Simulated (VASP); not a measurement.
A run of VASP 6.6.1 is set up as follows.

File POSCAR:

```
Ca
1.0
   -2.1840000000      2.1840000000      2.3520000000
    2.1840000000     -2.1840000000      2.3520000000
    2.1840000000      2.1840000000     -2.3520000000
Ca
1
Direct
    0.0000000000      0.0000000000      0.0000000000
```

The input INCAR.step1:

```
SYSTEM = Ca
PREC = Accurate
ENCUT = 550
ISMEAR = 0
SIGMA = 0.15
LREAL = .FALSE.
LASPH = .TRUE.
NELM = 120
NBANDS = 11
GGA = PE
ALGO = Normal
EDIFF = 1E-5
LWAVE = .TRUE.
LCHARG = .FALSE.
GGA_COMPAT = .FALSE.
```

INCAR.step2

```
SYSTEM = Ca
PREC = Accurate
ENCUT = 550
EDIFF = 1E-6
ISMEAR = 0
SIGMA = 0.15
LREAL = .FALSE.
LASPH = .TRUE.
NELM = 120
ALGO = Normal
ISIF = 2
LWAVE = .FALSE.
LCHARG = .FALSE.
METAGGA = R2SCAN
LMIXTAU = .TRUE.
NBANDS = 11
ISTART = 1
GGA_COMPAT = .FALSE.
```

Contents of KPOINTS:

```
regular mesh
0
G
  16 16 16
  0 0 0
```

Potentials or basis: VASP PAW PBE potentials, release 64 (Ca_sv).

Launch:

```bash
$ cat potpaw_PBE.64/Ca_sv/POTCAR > POTCAR
$ cp INCAR.step1 INCAR
$ mpirun -np 1 vasp_std > vasp.out
$ cp INCAR.step2 INCAR
$ mpirun -np 1 vasp_std > vasp.out
```

(1) Estimate the pressure.

(2) Predict the band gap on the k mesh.

Answers

(1) -0.6 GPa.

(2) zero (bands 5 and 6 overlap by 0.60 eV).

Caveat: the cell differs from its parent crystal (strain -0.025 along x and y, +0.050 along z); the PAW data sets were made with another functional, which shifts forces and pressure a little.

Run time: the r2SCAN single point behind this took 11 min of wall time on one MPI rank of virtual AMD Turin. The host was shared, so the time is rough.
